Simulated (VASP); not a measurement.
Wanted: the native input for a VASP 6.6.1 run.

- Task: single point
- Functional: LDA
- Potentials or basis: VASP PAW LDA potentials, release 64 (Ca_sv, F)
- Cutoff: 520 eV
- k mesh: 2 × 2 × 2
- Occupations: fermi-dirac, width 0.05 eV
- Spin: no spin polarisation
- Dipole correction: no
- Further INCAR settings: LREAL = Auto; ALGO = Normal; EDIFF = 1e-06; NBANDS = 114

The structure of CaF2 lies in POSCAR:

```
CaF2
1.0
    0.0000000000      5.5177310000      5.5177310000
    5.5177310000      0.0000000000      5.5177310000
    5.5177310000      5.5177310000      0.0000000000
Ca F
8 16
Direct
    0.0184496127     -0.1085772394      0.0597709457
    0.0503830288     -0.0721673456      0.5405482797
    0.0282815527      0.4346442405      0.0124598318
    0.0080467859      0.4126877515      0.5688026473
    0.5263032939     -0.0746502503      0.0222374016
    0.5423243721     -0.1364147690      0.5498999498
    0.5329636403      0.3650141698      0.0610667682
    0.5474261069      0.3838262503      0.5110524598
    0.1652762703      0.0401704976      0.1257129063
    0.3452053027      0.3338963063      0.3624225248
    0.1811251763     -0.0327670921      0.7057429947
    0.3572211114      0.3487937342      0.9092958682
   -0.0026369535      0.5691923002      0.2419019702
    0.3903597330      0.7948557115      0.4057283691
    0.1286488957      0.5319306070      0.6595374077
    0.3853758003      0.7032963368      0.9951554362
    0.6482102879     -0.0141453072      0.2087542869
    0.8675123887      0.2391562764      0.4198827380
    0.5405120329      0.0824976788      0.6861878551
    0.8807877731      0.2511086532      0.9086253027
    0.7055889459      0.5158189118      0.1709851386
    0.8803618734      0.8644676589      0.4106035615
    0.6464341955      0.5236119702      0.6489171002
    0.8528596265      0.8444503728      0.8814764620
```

These files were run (other wordings do the same):

INCAR

```
  PREC = Accurate
  ENCUT = 520
  EDIFF = 1E-6
  ISMEAR = -1
  SIGMA = 0.05
  LREAL = Auto
  LASPH = T
  NELM = 100
  ALGO = Normal
  ISIF = 2
  LWAVE = F
  LCHARG = T
  LELF = T
  LVHAR = T
  NBANDS = 114
```

KPOINTS

```
regular mesh
0
Gamma
  2 2 2
```

Potentials or basis: VASP PAW LDA potentials, release 64 (Ca_sv, F).

Run with:

```console
$ cat potpaw_LDA.64/Ca_sv/POTCAR potpaw_LDA.64/F/POTCAR > POTCAR
$ mpirun -np 1 vasp_std > vasp.out
```

Results of the run:

The pressure is -1.8 GPa, the largest force is 2.441 eV/Å and the band gap on the k mesh is 6.04 eV, indirect (least direct gap 6.05 eV).

Caveat: the k points lie up to 0.49 Å⁻¹ apart; forces of over 1 eV/Å act on the atoms, so gaps and moduli don't describe the material at rest.

It took 6.5 min on 1 thread of Intel(R) Xeon(R) 6975P-C (Granite Rapids), with other jobs on the host, peak memory 0.46 GiB.
